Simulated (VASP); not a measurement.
Set up this calculation in VASP 6.6.1, as the native input.

* Task: single point
* Functional: PBE
* Potentials or basis: VASP PAW PBE potentials, release 64 (Al, Ni)
* Cutoff: 520 eV
* k mesh: 16 × 16 × 16
* Occupations: gaussian, width 0.15 eV
* Spin: no spin polarisation
* Dipole correction: no
* Further INCAR settings: ALGO = Fast; EDIFF = 1e-06; NBANDS = 14

The structure of AlNi lies in POSCAR:

```
AlNi
1.0
    2.0426321522     -2.0425983492      0.0000000000
    2.0426321522      2.0425983492      0.0000000000
    0.0000000000      0.0000000000      2.9004437222
Al Ni
1 1
Direct
   -0.0138470871      0.0000000000     -0.0275819866
    0.5063655490      0.5000000000      0.5126795250
```

This cell differs from its parent crystal: atoms displaced along several vibrational modes.

These files were run (other wordings do the same):

INCAR

```
ALGO     = Fast           # electronic algorithm
EDIFF    = 1E-6           # SCF threshold, eV
ENCUT    = 520            # plane-wave cutoff, eV
GGA      = PE             # functional
ISIF     = 2              # what is computed and relaxed
ISMEAR   = 0              # smearing method
LASPH    = T              # aspherical terms in the spheres
LCHARG   = F              # write CHGCAR
LREAL    = F              # projectors in reciprocal space
LWAVE    = F              # write WAVECAR
NBANDS   = 14             # bands
NELM     = 80             # most SCF steps
PREC     = Accurate       # precision mode
SIGMA    = 0.15           # smearing width, eV
```

KPOINTS

```
k-points
0
Gamma
  16 16 16
```

Potentials or basis: VASP PAW PBE potentials, release 64 (Al, Ni).

Command:

```console
$ cat potpaw_PBE.64/Al/POTCAR potpaw_PBE.64/Ni/POTCAR > POTCAR
$ mpirun -np 1 vasp_std > vasp.out
```

Results of the run:

```
Pressure               : 1.0 GPa
Largest force          : 0.759 eV/Å
Band gap on the k mesh : zero (an odd number of electrons rules out a gap without spin polarisation)
```

Caveat: the cell differs from its parent crystal (atoms displaced along several vibrational modes).

Run time: 3.3 min on 1 thread of Intel(R) Xeon(R) 6975P-C (Granite Rapids), with other jobs on the host, peak memory 0.76 GiB.
